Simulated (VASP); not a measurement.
# FrCl (Fm-3m) in VASP: a series of runs

Runs on FrCl. Level: PBE. Tasks: single point.

Program: VASP 6.6.1. These are calculated values, not measurements. Logs are shortened: lines on timing, memory, paths and dates and some standing lists are left out, and cuts for length are marked.

## (1) The cell of the first run

It takes space group Fm-3m (No. 225, cubic). The conventional cell has a = 7.550 Å, b = 7.550 Å, c = 7.550 Å, α = 90.00°, β = 90.00°, γ = 90.00°. Fr (site symmetry m-3m) has 6 Cl at 3.78 Å within 5.0 Å. Cl (site symmetry m-3m) has 6 Fr at 3.78 Å within 5.0 Å.

## (2) Single point, PBE (53.80 Å³/atom)

File INCAR:

```
ALGO = Normal
EDIFF = 1E-6
ENCUT = 500
GGA = PE
GGA_COMPAT = False
ISIF = 2
ISMEAR = 0
LASPH = True
LCHARG = True
LELF = True
LREAL = False
LVHAR = True
LWAVE = False
NBANDS = 15
NELM = 120
PREC = Accurate
SIGMA = 0.05
```

File KPOINTS:

```
k-points
0
Gamma
  4 4 4
```

File POSCAR:

```
FrCl
1.0
    0.0000000000      3.7750183221      3.7750183221
    3.7750183221      0.0000000000      3.7750183221
    3.7750183221      3.7750183221      0.0000000000
Fr Cl
1 1
Direct
    0.5000000000      0.5000000000      0.5000000000
    0.0000000000      0.0000000000      0.0000000000
```

Potentials or basis: VASP PAW PBE potentials, release 64 (Fr_sv, Cl).

On the command line:

```
cat potpaw_PBE.64/Fr_sv/POTCAR potpaw_PBE.64/Cl/POTCAR > POTCAR
mpirun -np 1 vasp_std > vasp.out
```

OUTCAR:

```text
EDIFF = 1E-6
   ENCUT = 500
   GGA = PE
   ISIF = 2
   ISMEAR = 0
   LASPH = True
   LREAL = False
   NELM = 120
   PREC = Accurate

 ion  position               nearest neighbor table
   1  0.500  0.500  0.500-
   2  0.000  0.000  0.000-

  LATTYP: Found a face centered cubic cell.
 ALAT       =     7.5500366442

  Lattice vectors:

 A1 = (   0.0000000000,   3.7750183221,   3.7750183221)
 A2 = (   3.7750183221,   0.0000000000,   3.7750183221)
 A3 = (   3.7750183221,   3.7750183221,   0.0000000000)

Analysis of symmetry for initial positions (statically):
=====================================================================
 Subroutine PRICEL returns:
 Original cell was already a primitive cell.

 Routine SETGRP: Setting up the symmetry group for a
 face centered cubic supercell.

 Subroutine GETGRP returns: Found 48 space group operations
 (whereof 48 operations were pure point group operations)
 out of a pool of 48 trial point group operations.

The static configuration has the point symmetry O_h .

Analysis of symmetry for dynamics (positions and initial velocities):
=====================================================================
 Subroutine PRICEL returns:
 Original cell was already a primitive cell.

 Routine SETGRP: Setting up the symmetry group for a
 face centered cubic supercell.

 Subroutine GETGRP returns: Found 48 space group operations
 (whereof 48 operations were pure point group operations)
 out of a pool of 48 trial point group operations.

The dynamic configuration has the point symmetry O_h .

 Subroutine INISYM returns: Found 48 space group operations
 (whereof 48 operations are pure point group operations),
 and found     1 'primitive' translations

----------------------------------------------------------------------------------------

                                     Primitive cell

  volume of cell :     107.5938

  direct lattice vectors                    reciprocal lattice vectors
     0.000000000  3.775018322  3.775018322    -0.132449688  0.132449688  0.132449688
     3.775018322  0.000000000  3.775018322     0.132449688 -0.132449688  0.132449688
     3.775018322  3.775018322  0.000000000     0.132449688  0.132449688 -0.132449688

  length of vectors
     5.338682109  5.338682109  5.338682109     0.229409590  0.229409590  0.229409590

  position of ions in fractional coordinates (direct lattice)
     0.500000000  0.500000000  0.500000000
[... 70 lines left out ...]
   TEBEG  =    0.0;   TEEND  =   0.0 temperature during run
   PSTRESS=    0.0 pullay stress
   NELECT =      16.0000    total number of electrons
   NUPDOWN=      -1.0000    fix difference up-down
   EMIN   =  10.00;   EMAX   =-10.00  energy-range for DOS
   EFERMI =   0.00;   METHOD = LEGACY
   ISMEAR =     0;   SIGMA  =   0.05  broadening in eV -4-tet -1-fermi 0-gaus
   EFERMI_NEDOS =   21; number of points for ismear=-14 and -15
   IALGO  =     38    algorithm
   IMIX   =      4    mixing-type and parameters
     AMIX     =   0.40;   BMIX     =  1.00
     AMIX_MAG =   1.60;   BMIX_MAG =  1.00
  volume/ion in A,a.u.               =      53.80       363.04
  Fermi-wavevector in a.u.,A,eV,Ry     =   0.867333  1.639021 10.235202  0.752266
  Thomas-Fermi vector in A             =   1.985852
   LORBIT       =      0    0 simple, 1 ext, 2 COOP (PROOUT), +10 PAW based schemes
   GGA     = PE    functional components
   LHFCALC =     F    Hartree Fock is set to
   AEXX    =    0.0000 exact exchange contribution
   IVDW    =     0    specifies the selected vdW correction
   LEPSILON=     F    determine dielectric tensor
   LRPA    =     F    only Hartree local field effects (RPA)
 non-spin polarized calculation
 Gauss-broadening in eV      SIGMA  =   0.05
  energy-cutoff  :      500.00
  volume of cell :      107.59
 maximum number of plane-waves:      2764
 NGX is ok and might be reduce to    40
   NGX = 19   NGY = 19   NGZ = 19

 number of electron      15.9999998 magnetization

 Free energy of the ion-electron system (eV)
  ---------------------------------------------------
  ext. energy  EPLUGINS =         0.00000000
  ---------------------------------------------------
  free energy    TOTEN  =        -6.31456326 eV

  energy without entropy =       -6.31456326  energy(sigma->0) =       -6.31456326

 E-fermi :  -1.6253     XC(G=0):  -6.5799

 val. band max:       -1.9201173162   @ k =   0.5000   0.5000   0.0000
 cond. band min:       2.0949757434   @ k =   0.0000   0.0000   0.0000
 fundamental gap:      4.0150930596
 Fermi energy:        -1.6253071042

 k-point     1 :       0.0000    0.0000    0.0000
  band No.  band energies     occupation
      1     -23.2779      2.00000
      2     -13.7104      2.00000
      3      -6.9710      2.00000
      4      -6.9710      2.00000
      5      -6.9710      2.00000
      6      -1.9353      2.00000
      7      -1.9353      2.00000
      8      -1.9353      2.00000
      9       2.0950      0.00000
     10       5.0182      0.00000
     11       5.0182      0.00000
     12       5.0182      0.00000
     13       5.9508      0.00000
     14       5.9508      0.00000
[... 113 lines left out ...]
      2     -13.7082      2.00000
      3      -7.1821      2.00000
      4      -7.1821      2.00000
      5      -7.0101      2.00000
      6      -2.2006      2.00000
      7      -1.9337      2.00000
      8      -1.9337      2.00000
      9       4.7156      0.00000
     10       4.7156      0.00000
     11       5.5900      0.00000
     12       5.8202      0.00000
     13       7.5572      0.00000
     14       8.0393      0.00000
     15       8.6468      0.00000

------------------------ aborting loop because EDIFF is reached ----------------------------------------

  FORCE on cell =-STRESS in cart. coord.  units (eV):
  Direction    XX          YY          ZZ          XY          YZ          ZX
  --------------------------------------------------------------------------------------
  -------------------------------------------------------------------------------------
  Total       -0.7463581     -0.7463581     -0.7463581      0.0000000      0.0000000     -0.0000000
  in kB      -11.1140071    -11.1140071    -11.1140071      0.0000000      0.0000000     -0.0000000
  external PRESSURE =     -11.1140071 kB  Pullay stress =       0.0000000 kB

 VOLUME and BASIS-vectors are now :
 -----------------------------------------------------------------------------
  energy-cutoff  :      500.00
  volume of cell :      107.59
      direct lattice vectors                 reciprocal lattice vectors
     0.000000000  3.775018322  3.775018322    -0.132449688  0.132449688  0.132449688
     3.775018322  0.000000000  3.775018322     0.132449688 -0.132449688  0.132449688
     3.775018322  3.775018322  0.000000000     0.132449688  0.132449688 -0.132449688

 POSITION                                       TOTAL-FORCE (eV/Angst)
 -----------------------------------------------------------------------------------
      3.77502      3.77502      3.77502        -0.000000     -0.000000      0.000000
      0.00000      0.00000      0.00000         0.000000      0.000000     -0.000000
 -----------------------------------------------------------------------------------
    total drift:                                0.000000     -0.000000     -0.000000

  FREE ENERGIE OF THE ION-ELECTRON SYSTEM (eV)
  ---------------------------------------------------
  free  energy   TOTEN  =        -6.3145632624 eV

  energy  without entropy=       -6.3145632624  energy(sigma->0) =       -6.31456326
```

stdout:

```text
POSCAR found type information on POSCAR FrCl
 POSCAR found :  2 types and       2 ions
 scaLAPACK will be used
 LDA part: xc-table for (Slater+PW92), standard interpolation
 POSCAR, INCAR and KPOINTS ok, starting setup
 FFT: planning ... GRIDC
 FFT: planning ... GRID_SOFT
 FFT: planning ... GRID
 WAVECAR not read
 entering main loop
```

It took 39 s on 1 thread of Intel Xeon 8259CL, shared host; peak memory 0.24 GiB.

What came out:

| Item | Value |
| --- | --- |
| Free energy | -6.3146 eV |
| Pressure | -1.1 GPa |
| Band gap on the k mesh | 4.02 eV (least direct gap 4.03 eV) |

Levels at points of the mesh, in eV from the valence-band top:
| k point | band 4 | band 5 | band 6 | band 7 | band 8 | band 9 | band 10 | band 11 | band 12 | band 13 |
| --- | --- | --- | --- | --- | --- | --- | --- | --- | --- | --- |
| (0.00, 0.00, 0.00) | -5.05 | -5.05 | -0.02 | -0.02 | -0.02 | 4.02 | 6.94 | 6.94 | 6.94 | 7.87 |
| (0.50, 0.00, 0.00) | -5.06 | -5.06 | -0.48 | -0.23 | -0.23 | 6.24 | 7.25 | 8.31 | 8.31 | 9.75 |
| (0.50, 0.50, 0.00) | -5.17 | -5.17 | 0.00 | 0.00 | 0.00 | 5.55 | 6.44 | 8.25 | 8.72 | 8.83 |

Caveat: spin-orbit coupling is left out, which moves the levels of the heavy elements. A k mesh can miss the band edges.

## (3) Single point, PBE (56.63 Å³/atom)

This run uses another cell than the first one, of 56.63 Å³/atom.

File INCAR:

```
ALGO = Normal ; EDIFF = 1E-6
ENCUT = 500 ; GGA = PE
GGA_COMPAT = False ; ISIF = 2
ISMEAR = 0 ; LASPH = True
LCHARG = False ; LREAL = False
LWAVE = False ; NBANDS = 15
NELM = 120 ; PREC = Accurate
SIGMA = 0.05
```

KPOINTS is that of step 2.

File POSCAR:

```
FrCl
1.0
    0.0000000000      3.8401176380      3.8401176380
    3.8401176380      0.0000000000      3.8401176380
    3.8401176380      3.8401176380      0.0000000000
Fr Cl
1 1
Direct
    0.5000000000      0.5000000000      0.5000000000
    0.0000000000      0.0000000000      0.0000000000
```

Potentials or basis: VASP PAW PBE potentials, release 64 (Fr_sv, Cl).

On the command line:

```
cat potpaw_PBE.64/Fr_sv/POTCAR potpaw_PBE.64/Cl/POTCAR > POTCAR
mpirun -np 1 vasp_std > vasp.out
```

Wall time 46 s (1 thread of Intel Xeon 8259CL, shared host); peak memory 0.24 GiB.

It converged, with:

```yaml
Free_energy: -6.2716 eV
Pressure: -1.4 GPa
Band_gap_on_the_k_mesh: 3.91 eV
```

Levels at points of the mesh, in eV from the valence-band top:
| k point | band 6 | band 7 | band 8 | band 9 | band 10 | band 11 |
| --- | --- | --- | --- | --- | --- | --- |
| (0.00, 0.00, 0.00) | 0.00 | 0.00 | 0.00 | 3.91 | 6.87 | 6.87 |
| (0.50, 0.00, 0.00) | -0.42 | -0.19 | -0.19 | 6.09 | 7.06 | 8.13 |
| (0.50, 0.50, 0.00) | -0.02 | 0.00 | 0.00 | 5.55 | 6.27 | 8.02 |

Caveat: spin-orbit coupling is left out, which moves the levels of the heavy elements.

## (4) Single point, PBE

This run uses another cell than the first one, of 60.22 Å³/atom.

File INCAR:

```
SYSTEM = FrCl
PREC     = Accurate       ! precision mode
ENCUT    = 500            ! plane-wave cutoff, eV
EDIFF    = 1E-6           ! SCF threshold, eV
ISMEAR   = 0              ! smearing method
SIGMA    = 0.05           ! smearing width, eV
LREAL    = .FALSE.        ! projectors in reciprocal space
LASPH    = .TRUE.         ! aspherical terms in the spheres
NELM     = 120            ! most SCF steps
ALGO     = Normal         ! electronic algorithm
ISIF     = 2              ! what is computed and relaxed
LWAVE    = .FALSE.        ! write WAVECAR
LCHARG   = .FALSE.        ! write CHGCAR
GGA      = PE             ! functional
NBANDS   = 15             ! bands
GGA_COMPAT= .FALSE.
```

File KPOINTS:

```
regular mesh
0
G
  4 4 4
  0 0 0
```

File POSCAR:

```
FrCl
1.0
    0.0000000000      3.9196195660      3.9196195660
    3.9196195660      0.0000000000      3.9196195660
    3.9196195660      3.9196195660      0.0000000000
Fr Cl
1 1
Direct
    0.5000000000      0.5000000000      0.5000000000
    0.0000000000      0.0000000000      0.0000000000
```

On the command line:

```
cat potpaw_PBE.64/Fr_sv/POTCAR potpaw_PBE.64/Cl/POTCAR > POTCAR
mpirun -np 1 vasp_std > vasp.out
```

Wall time 38 s (1 thread of Intel Xeon 8259CL, shared host); peak memory 0.24 GiB.

It converged, with:

```
Free energy            : -6.2073 eV
Pressure               : -1.5 GPa
Band gap on the k mesh : 3.78 eV
```

Levels at points of the mesh, in eV from the valence-band top:
```
           k point  band 5  band 6  band 7  band 8  band 9  band 10  band 11  band 12
(0.00, 0.00, 0.00)   -5.36    0.00    0.00    0.00    3.78     6.77     6.77     6.77
(0.50, 0.00, 0.00)   -5.37   -0.37   -0.16   -0.16    5.89     6.82     7.90     7.90
(0.50, 0.50, 0.00)   -5.43   -0.04   -0.01   -0.01    5.52     6.06     7.73     8.19
```

Caveat: spin-orbit coupling is left out, which moves the levels of the heavy elements.

(Continued in part 2 of 2.)
